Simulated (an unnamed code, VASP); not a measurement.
# One calculation of GaS, two programs

```
Ga S
1.0
     3.57951    0.00000    0.00000
    -1.78975    3.09994    0.00000
     0.00000    0.00000   15.56312
Ga S
4 4
Direct
  0.33333 0.66667 0.17170
  0.66667 0.33333 0.67170
  0.33333 0.66667 0.32830
  0.66667 0.33333 0.82830
  0.33333 0.66667 0.60286
  0.66667 0.33333 0.10286
  0.33333 0.66667 0.89714
  0.66667 0.33333 0.39714
```

Alike in both runs: task single point; functional r2SCAN; k mesh 12 × 12 × 2; no spin polarisation.

|  | VASP | unnamed code |
| --- | --- | --- |
| version | VASP 6.6.1 | unnamed code |
| potentials or method | VASP PAW PBE potentials, release 64 (Ga_d, S) | plane waves, PAW |
| plane-wave cutoff (eV) | 550 | 500 |
| occupations | gaussian, width 0.01 eV | fixed |
| valence electrons in the cell | 76 | 76 |

The unnamed code gave:

```
gap on the k mesh at the Fermi level (eV) : 1.91
pressure (GPa)                            : 0.8
rms of the force components (eV/Å)        : 0.016
```

**Question.** Estimate VASP's values.

**Answer.** gap on the k mesh at the Fermi level (eV): 1.92; pressure (GPa): 0.8; rms of the force components (eV/Å): 0.009.

VASP's potentials were made for PBE, not for r2SCAN. Atom by atom the forces differ by 0.012 eV/Å (rms over components).

How long it took:

- unnamed code: 17 s of wall time on 2 threads of an Arm Neoverse V2, started by `dft run input.yaml --threads 2 --pin off --max-ram 3686MiB --backend cpu --events-out ev --progress --plain --runs-dir out`.

Each run was timed once on a shared host, so it is rough. A time includes anything else that the run computed. The unnamed code was a development build.
